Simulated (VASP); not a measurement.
**CoSi2: single point with PBE+D3(BJ)**

The system is CoSi2, a slab with vacuum.

```xyz
6
Lattice="3.6175 0.0000 0.0000 -1.8087 3.1328 0.0000 0.0000 0.0000 27.5293" Properties=species:S:1:pos:R:3 pbc="T T T"
Si    0.0000    0.0000   16.4129
Si    0.0000    2.0885   18.5662
Si    1.8087    1.0443   20.0007
Si    0.0000    0.0000   21.7043
Co    1.8087    1.0443   17.6714
Co    0.0000    2.0885   20.9192
```

```
Program             : VASP 6.6.1
Task                : single point
Functional          : PBE
Dispersion          : D3(BJ)
Potentials or basis : VASP PAW PBE potentials, release 64 (Si, Co)
Cutoff              : 520 eV
k mesh              : 12 × 12 × 1
Occupations         : methfessel-paxton, width 0.1 eV
Spin                : no spin polarisation
```

```yaml
Largest_force: 1.455 eV/Å
Band_gap_on_the_k_mesh: zero (bands 17 and 18 overlap by 1.75 eV)
Dispersion_energy_per_atom: -0.310 eV
```

Forces in eV/Å, atoms in the order of the input:
```
Si   0.000  0.000  1.455
Si   0.000  0.000  0.113
Si   0.000  0.000  0.034
Si   0.000  0.000 -0.246
Co   0.000  0.000 -1.185
Co   0.000  0.000 -0.171
```

Levels at points of the mesh, in eV from the Fermi level:
| k point | band 13 | band 14 | band 15 | band 16 | band 17 | band 18 | band 19 | band 20 | band 21 | band 22 |
| --- | --- | --- | --- | --- | --- | --- | --- | --- | --- | --- |
| (0.00, 0.00, 0.00) | -1.70 | -1.55 | 0.58 | 1.24 | 1.24 | 2.39 | 3.46 | 3.46 | 3.63 | 4.11 |
| (0.50, 0.00, 0.00) | -1.71 | -1.34 | -1.34 | -1.22 | -0.95 | -0.20 | -0.02 | 1.09 | 2.21 | 3.28 |

It took 11 min on 1 thread of Intel Xeon 8259CL, on a shared host, peak memory 0.49 GiB.

Spin polarisation is off, so any magnetic state and its effect on volume and gap are missing.
